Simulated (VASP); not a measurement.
Runs of VASP 6.6.1 on Al3Au. It takes space group I4/mmm (No. 139, tetragonal). The conventional cell has a = 4.051 Å, b = 4.051 Å, c = 8.113 Å, α = 90.00°, β = 90.00°, γ = 90.00°. Within 3.8 Å of Al (site symmetry -4m2) lie 8 Al at 2.86 to 2.87 Å and 4 Au at 2.87 Å. Within 3.8 Å of Al (site symmetry 4/mmm) lie 4 Au at 2.86 Å and 8 Al at 2.87 Å. Within 3.8 Å of Au (site symmetry 4/mmm) lie 12 Al at 2.86 to 2.87 Å. 

```csv
k mesh,gap on the mesh (eV),pressure (GPa)
3 × 3 × 3,none,-3.6
10 × 10 × 10,none,-3.2
5 × 5 × 5,none,(a)
8 × 8 × 8,none,-3.2
```

Alike in all rows: task single point; level r2SCAN; potentials or basis VASP PAW PBE potentials, release 64 (Al, Au); no spin polarisation; cell as given; cutoff (eV) 550; smearing methfessel-paxton 0.1 eV.

Task: Estimate the missing entries.

Result: (a) -2.9.

Caveats: some runs use coarse meshes; the PAW data sets were made with another functional, which shifts forces and pressure a little; spin-orbit coupling is left out, which moves the levels of the heavy elements; the cell stands under tension (at least some runs).

A k mesh can miss the band edges, and the runs leave out spin-orbit coupling on Au.

A gap of «none» marks levels without a gap at the run's occupations.

Timing: 4 timed runs behind this (r2SCAN single point; inputs of 4 atoms) took 28 s to 3.4 min of wall time each, on one MPI rank of Intel Xeon 8481C. Launch command: `mpirun -np 1 vasp_std > vasp.out`. The hosts were shared with other jobs, which can slow a run.
